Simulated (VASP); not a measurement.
Set up this calculation in VASP 6.6.1, as the native input.

| Property | Result |
| --- | --- |
| Task | single point |
| Functional | PBE |
| Potentials or basis | VASP PAW PBE potentials, release 64 (Cs_sv, Pb_d, Cl) |
| Cutoff | 520 eV |
| k mesh | 4 × 4 × 4 |
| Occupations | gaussian, width 0.01 eV |
| Spin | no spin polarisation |
| Dipole correction | no |
| Further INCAR settings | ALGO = Normal; EDIFF = 1e-06; NBANDS = 30 |

The structure of CsPbCl3 lies in POSCAR:

```
CsPbCl3
1.0
    5.4450953173      0.0000000000      0.0000000000
    0.0000000000      5.4450953173      0.0000000000
    0.0000000000      0.0000000000      5.4450953173
Cs Pb Cl
1 1 3
Direct
    0.0000000000      0.0000000000      0.0000000000
    0.5000000000      0.5000000000      0.5000000000
    0.5000000000      0.5000000000      0.0000000000
    0.0000000000      0.5000000000      0.5000000000
    0.5000000000      0.0000000000      0.5000000000
```

One way to write it, as run:

INCAR

```
SYSTEM = CsPbCl3
PREC = Accurate
ENCUT = 520
EDIFF = 1E-6
ISMEAR = 0
SIGMA = 0.01
LREAL = .False.
LASPH = .True.
NELM = 100
ALGO = Normal
ISIF = 2
LWAVE = .False.
LCHARG = .False.
GGA = PE
NBANDS = 30
```

KPOINTS

```
Automatic mesh
0
Gamma
  4 4 4
  0 0 0
```

Potentials or basis: VASP PAW PBE potentials, release 64 (Cs_sv, Pb_d, Cl).

Launch:

```sh
$ cat potpaw_PBE.64/Cs_sv/POTCAR potpaw_PBE.64/Pb_d/POTCAR potpaw_PBE.64/Cl/POTCAR > POTCAR
$ mpirun -np 1 vasp_std > vasp.out
```

It gave:

```
Pressure               : 5.0 GPa
Band gap on the k mesh : 1.50 eV
```

Caveat: the cell stands under pressure; spin-orbit coupling is left out, which moves the levels of the heavy elements.

Run time: 40 s on 1 thread of Intel(R) Xeon(R) Platinum 8488C (Sapphire Rapids) (shared host), peak memory 0.26 GiB.
